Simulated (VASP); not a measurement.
# Li (Pm-3m) in VASP: notebook

Li is run at these levels: PBEsol; tasks: single point.

Everything below comes from runs of VASP 6.6.1. Logs are shortened: lines on timing, memory, paths and dates and some standing lists are left out, and cuts for length are marked.

**1. The cell of the first run**

It takes space group Pm-3m (No. 221, cubic). The conventional cell has a = 3.519 Å, b = 3.519 Å, c = 3.519 Å, α = 90.00°, β = 90.00°, γ = 90.00°. Within 4.6 Å of Li (site symmetry m-3m) lie 6 Li at 3.52 Å.

This isn't the form of Li at room conditions, which is bcc.

**2. Single point, PBEsol (K replaced by Li, lengths x 0.778, strained)**

Input file INCAR:

```
  ALGO = Normal
  EDIFF = 1E-6
  ENCUT = 750
  GGA = PS
  GGA_COMPAT = F
  ISIF = 2
  ISMEAR = 0
  LASPH = T
  LCHARG = F
  LREAL = F
  LWAVE = F
  NBANDS = 8
  NELM = 120
  PREC = Accurate
  SIGMA = 0.1
```

Input file KPOINTS:

```
k-points
0
Gamma
  12 12 12
```

Input file POSCAR:

```
Li
1.0
    3.5185765078      0.0000000000      0.0000000000
    0.0000000000      3.5185765078      0.0000000000
    0.0000000000      0.0000000000      3.5185765078
Li
1
Direct
    0.0000000000      0.0000000000      0.0000000000
```

Potentials or basis: VASP PAW PBE potentials, release 64 (Li_sv).

Command:

```console
cat potpaw_PBE.64/Li_sv/POTCAR > POTCAR
mpirun -np 1 vasp_std > vasp.out
```

OUTCAR:

```text
EDIFF = 1E-6
   ENCUT = 750
   GGA = PS
   ISIF = 2
   ISMEAR = 0
   LASPH = T
   LREAL = F
   NELM = 120
   PREC = Accurate

 ion  position               nearest neighbor table
   1  0.000  0.000  0.000-

  LATTYP: Found a simple cubic cell.
 ALAT       =     3.5185765078

  Lattice vectors:

 A1 = (   3.5185765078,   0.0000000000,   0.0000000000)
 A2 = (   0.0000000000,   3.5185765078,   0.0000000000)
 A3 = (   0.0000000000,   0.0000000000,   3.5185765078)

Analysis of symmetry for initial positions (statically):
=====================================================================
 Subroutine PRICEL returns:
 Original cell was already a primitive cell.

 Routine SETGRP: Setting up the symmetry group for a
 simple cubic supercell.

 Subroutine GETGRP returns: Found 48 space group operations
 (whereof 48 operations were pure point group operations)
 out of a pool of 48 trial point group operations.

The static configuration has the point symmetry O_h .

Analysis of symmetry for dynamics (positions and initial velocities):
=====================================================================
 Subroutine PRICEL returns:
 Original cell was already a primitive cell.

 Routine SETGRP: Setting up the symmetry group for a
 simple cubic supercell.

 Subroutine GETGRP returns: Found 48 space group operations
 (whereof 48 operations were pure point group operations)
 out of a pool of 48 trial point group operations.

The dynamic configuration has the point symmetry O_h .

 Subroutine INISYM returns: Found 48 space group operations
 (whereof 48 operations are pure point group operations),
 and found     1 'primitive' translations

----------------------------------------------------------------------------------------

                                     Primitive cell

  volume of cell :      43.5613

  direct lattice vectors                    reciprocal lattice vectors
     3.518576508  0.000000000  0.000000000     0.284205842  0.000000000  0.000000000
     0.000000000  3.518576508  0.000000000     0.000000000  0.284205842  0.000000000
     0.000000000  0.000000000  3.518576508     0.000000000  0.000000000  0.284205842

  length of vectors
     3.518576508  3.518576508  3.518576508     0.284205842  0.284205842  0.284205842

  position of ions in fractional coordinates (direct lattice)
     0.000000000  0.000000000  0.000000000

  ion indices of the primitive-cell ions
   primitive index   ion index
                 1           1

----------------------------------------------------------------------------------------

 KPOINTS: k-points

Automatic generation of k-mesh.
 Grid dimensions read from file:
 generate k-points for:   12   12   12

 Generating k-lattice:

  Cartesian coordinates                     Fractional coordinates (reciprocal lattice)
     0.023683820  0.000000000  0.000000000     0.083333333  0.000000000  0.000000000
     0.000000000  0.023683820  0.000000000     0.000000000  0.083333333  0.000000000
     0.000000000  0.000000000  0.023683820     0.000000000  0.000000000  0.083333333

  Length of vectors
     0.023683820  0.023683820  0.023683820

  Shift w.r.t. Gamma in fractional coordinates (k-lattice)
     0.000000000  0.000000000  0.000000000

 Subroutine IBZKPT returns following result:
 ===========================================

 Found     84 irreducible k-points:

 Following reciprocal coordinates:
            Coordinates               Weight
  0.000000  0.000000  0.000000      1.000000
  0.083333  0.000000  0.000000      6.000000
  0.166667  0.000000  0.000000      6.000000
  0.250000  0.000000  0.000000      6.000000
  0.333333  0.000000  0.000000      6.000000
  0.416667  0.000000  0.000000      6.000000
[... 16 lines left out ...]
  0.333333  0.333333  0.000000     12.000000
  0.416667  0.333333  0.000000     24.000000
 [... further k-points ...]
   k-points           NKPTS =     84   k-points in BZ     NKDIM =     84   number of bands    NBANDS=      8
   number of dos      NEDOS =    301   number of ions     NIONS =      1
   total plane-waves  NPLWV =  32768
   dimension x,y,z NGX =    32 NGY =   32 NGZ =   32
   dimension x,y,z NGXF=    64 NGYF=   64 NGZF=   64
   ions per type =               1
   NGX,Y,Z   is equivalent  to a cutoff of  15.12, 15.12, 15.12 a.u.
   NGXF,Y,Z  is equivalent  to a cutoff of  30.24, 30.24, 30.24 a.u.
 SYSTEM =  unknown system
   PREC   = accura    normal or accurate (medium, high low for compatibility)
   ISTART =      0    job   : 0-new  1-cont  2-samecut
   ICHARG =      2    charge: 1-file 2-atom 10-const
   ISPIN  =      1    spin polarized calculation?
   LNONCOLLINEAR =      F non collinear calculations
   LSORBIT =      F    spin-orbit coupling
   LASPH  =      T    aspherical Exc in radial PAW
   ENCUT  =  750.0 eV  55.12 Ry    7.42 a.u.   7.86  7.86  7.86*2*pi/ulx,y,z
   NELM   =    120;   NELMIN=  2; NELMDL= -5     # of ELM steps
   EDIFF  = 0.1E-05   stopping-criterion for ELM
   LREAL  =      F    real-space projection
   EDIFFG = 0.1E-04   stopping-criterion for IOM
   NSW    =      0    number of steps for IOM
   IBRION =     -1    ionic relax: 0-MD 1-quasi-New 2-CG
   NFREE  =      0    steps in history (QN), initial steepest desc. (CG)
   ISIF   =      2    stress and relaxation
   ISYM   =      2    0-nonsym 1-usesym 2-fastsym
   POTIM  = 0.5000    time-step for ionic-motion
   TEBEG  =    0.0;   TEEND  =   0.0 temperature during run
   PSTRESS=    0.0 pullay stress
   NELECT =       3.0000    total number of electrons
   NUPDOWN=      -1.0000    fix difference up-down
   EMIN   =  10.00;   EMAX   =-10.00  energy-range for DOS
   EFERMI =   0.00;   METHOD = LEGACY
   ISMEAR =     0;   SIGMA  =   0.10  broadening in eV -4-tet -1-fermi 0-gaus
   EFERMI_NEDOS =   21; number of points for ismear=-14 and -15
   IALGO  =     38    algorithm
   IMIX   =      4    mixing-type and parameters
     AMIX     =   0.40;   BMIX     =  1.00
     AMIX_MAG =   1.60;   BMIX_MAG =  1.00
  volume/ion in A,a.u.               =      43.56       293.97
  Fermi-wavevector in a.u.,A,eV,Ry     =   0.671040  1.268081  6.126627  0.450294
  Thomas-Fermi vector in A             =   1.746739
   LORBIT       =      0    0 simple, 1 ext, 2 COOP (PROOUT), +10 PAW based schemes
   GGA     = PS    functional components
   LHFCALC =     F    Hartree Fock is set to
   AEXX    =    0.0000 exact exchange contribution
   IVDW    =     0    specifies the selected vdW correction
   LEPSILON=     F    determine dielectric tensor
   LRPA    =     F    only Hartree local field effects (RPA)
 non-spin polarized calculation
 Gauss-broadening in eV      SIGMA  =   0.10
  energy-cutoff  :      750.00
  volume of cell :       43.56
 maximum number of plane-waves:      2054
 NGX is ok and might be reduce to    32

 number of electron       2.9999997 magnetization

 Free energy of the ion-electron system (eV)
  ---------------------------------------------------
  ext. energy  EPLUGINS =         0.00000000
  ---------------------------------------------------
  free energy    TOTEN  =        -1.52532265 eV

  energy without entropy =       -1.52113636  energy(sigma->0) =       -1.52322951

 E-fermi :  -0.9562     XC(G=0):  -5.3953

 val. band max:       -0.9568501707   @ k =   0.5000   0.0833   0.0833
 cond. band min:      -0.9233502687   @ k =   0.4167   0.2500   0.0833
 fundamental gap:      0.0334999020
 Fermi energy:        -0.9562055995

 k-point     1 :       0.0000    0.0000    0.0000
  band No.  band energies     occupation
      1     -48.3340      2.00000
      2      -3.4468      2.00000
      3       6.1619      0.00000
      4       6.1619      0.00000
      5       6.1619      0.00000
      6       7.9485      0.00000
      7       7.9485      0.00000
      8      10.5637      0.00000

 k-point     2 :       0.0833    0.0000    0.0000
  band No.  band energies     occupation
      1     -48.3340      2.00000
      2      -3.3741      2.00000
      3       5.2189      0.00000
      4       6.2312      0.00000
      5       6.2312      0.00000
      6       8.0301      0.00000
      7       8.8918      0.00000
      8      10.6616      0.00000

 k-point     3 :       0.1667    0.0000    0.0000
  band No.  band energies     occupation
      1     -48.3338      2.00000
      2      -3.1559      2.00000
      3       3.8201      0.00000
      4       6.4351      0.00000
      5       6.4351      0.00000
      6       8.2739      0.00000
      7       9.8855      0.00000
      8      11.3155      0.00000

 k-point     4 :       0.2500    0.0000    0.0000
  band No.  band energies     occupation
      1     -48.3335      2.00000
      2      -2.7933      2.00000
      3       2.4823      0.00000
      4       6.7579      0.00000
      5       6.7579      0.00000
      6       8.6760      0.00000
      7      10.1232      0.00000
      8      12.6057      0.00000

 k-point     5 :       0.3333    0.0000    0.0000
  band No.  band energies     occupation
      1     -48.3333      2.00000
      2      -2.2892      2.00000
      3       1.2684      0.00000
      4       7.1604      0.00000
      5       7.1604      0.00000
      6       9.2240      0.00000
      7      10.1610      0.00000
      8      12.5849      0.00000
[... 177 lines left out ...]
 k-point    22 :       0.5000    0.2500    0.0000
  band No.  band energies     occupation
      1     -48.3325      2.00000
      2      -0.4085      0.00000
      3       0.0455      0.00000
      4       4.9215      0.00000
      5       5.9213      0.00000
      6       8.2465      0.00000
      7      11.6785      0.00000
      8      12.1256      0.00000

 k-point    23 :       0.3333    0.3333    0.0000
  band No.  band energies     occupation
      1     -48.3325      2.00000
      2      -1.1303      1.98620
      3       1.7158      0.00000
      4       3.3325      0.00000
      5       6.2631      0.00000
      6       8.0911      0.00000
      7      11.4359      0.00000
      8      13.3680      0.00000

 k-point    24 :       0.4167    0.3333    0.0000
  band No.  band energies     occupation
      1     -48.3323      2.00000
      2      -0.4989      0.00000
      3       1.1002      0.00000
      4       3.5159      0.00000
      5       5.2221      0.00000
      6       8.4324      0.00000
      7      11.8965      0.00000
      8      12.9417      0.00000

 [... further k-points ...]

------------------------ aborting loop because EDIFF is reached ----------------------------------------

  FORCE on cell =-STRESS in cart. coord.  units (eV):
  Direction    XX          YY          ZZ          XY          YZ          ZX
  --------------------------------------------------------------------------------------
  -------------------------------------------------------------------------------------
  Total       -0.7178832     -0.7178832     -0.7178832     -0.0000000      0.0000000      0.0000000
  in kB      -26.4036146    -26.4036146    -26.4036146     -0.0000000      0.0000000      0.0000000
  external PRESSURE =     -26.4036146 kB  Pullay stress =       0.0000000 kB

 VOLUME and BASIS-vectors are now :
 -----------------------------------------------------------------------------
  energy-cutoff  :      750.00
  volume of cell :       43.56
      direct lattice vectors                 reciprocal lattice vectors
     3.518576508  0.000000000  0.000000000     0.284205842  0.000000000  0.000000000
     0.000000000  3.518576508  0.000000000     0.000000000  0.284205842  0.000000000
     0.000000000  0.000000000  3.518576508     0.000000000  0.000000000  0.284205842

 POSITION                                       TOTAL-FORCE (eV/Angst)
 -----------------------------------------------------------------------------------
      0.00000      0.00000      0.00000         0.000000      0.000000      0.000000
 -----------------------------------------------------------------------------------
    total drift:                               -0.000000      0.000000     -0.000000

  FREE ENERGIE OF THE ION-ELECTRON SYSTEM (eV)
  ---------------------------------------------------
  free  energy   TOTEN  =        -1.5253226535 eV

  energy  without entropy=       -1.5211363629  energy(sigma->0) =       -1.52322951
```

Run time: 9.6 s. Hardware: 1 thread of Intel Xeon 8481C, shared host; peak memory 0.18 GiB.

Results:

```
Free energy            : -1.5253 eV
Pressure               : -2.6 GPa
Band gap on the k mesh : zero (an odd number of electrons rules out a gap without spin polarisation)
```

Levels at points of the mesh, in eV from the Fermi level:
| k point | band 1 | band 2 | band 3 | band 4 |
| --- | --- | --- | --- | --- |
| (0.00, 0.00, 0.00) | -47.38 | -2.49 | 7.12 | 7.12 |
| (0.50, 0.00, 0.00) | -47.38 | -0.16 | 0.48 | 8.68 |
| (0.50, 0.50, 0.00) | -47.38 | 2.02 | 2.02 | 3.77 |
| (0.50, 0.50, 0.50) | -47.37 | 3.96 | 3.96 | 3.96 |

Caveat: the cell differs from its parent crystal (K replaced by Li, lengths x 0.778, strained); the PAW data sets were made with another functional, which shifts forces and pressure a little.

**3. Single point, PBEsol (K replaced by Li, lengths x 0.778, strained)**

Input file INCAR:

```
SYSTEM = Li
PREC = Accurate
ENCUT = 750
EDIFF = 1E-6
ISMEAR = 0
SIGMA = 0.1
LREAL = .FALSE.
LASPH = .TRUE.
NELM = 120
ALGO = Normal
ISIF = 2
LWAVE = .FALSE.
LCHARG = .FALSE.
GGA = PS
NBANDS = 8
GGA_COMPAT = .FALSE.
```

Input file KPOINTS:

```
regular mesh
0
G
  6 6 6
  0 0 0
```

POSCAR is that of step 2.

Potentials or basis: VASP PAW PBE potentials, release 64 (Li_sv).

Command:

```console
cat potpaw_PBE.64/Li_sv/POTCAR > POTCAR
mpirun -np 1 vasp_std > vasp.out
```

Wall time 3.9 s (1 thread of Intel Xeon 8481C, shared host); peak memory 0.16 GiB.

The run converged. Its results:

```
Free energy            : -1.5140 eV
Pressure               : -2.6 GPa
Band gap on the k mesh : zero (an odd number of electrons rules out a gap without spin polarisation)
```

Levels at points of the mesh, in eV from the Fermi level:
```tsv
k point	band 1	band 2	band 3	band 4	band 5
(0.00, 0.00, 0.00)	-47.48	-2.59	7.02	7.02	7.02
(0.50, 0.00, 0.00)	-47.48	-0.26	0.38	8.58	8.58
(0.50, 0.50, 0.00)	-47.48	1.92	1.92	3.67	3.83
(0.50, 0.50, 0.50)	-47.47	3.86	3.86	3.86	6.41
```

Caveat: the cell differs from its parent crystal (K replaced by Li, lengths x 0.778, strained); the PAW data sets were made with another functional, which shifts forces and pressure a little.

The gap in the log of VASP goes by the Fermi energy; the results here count the filled bands.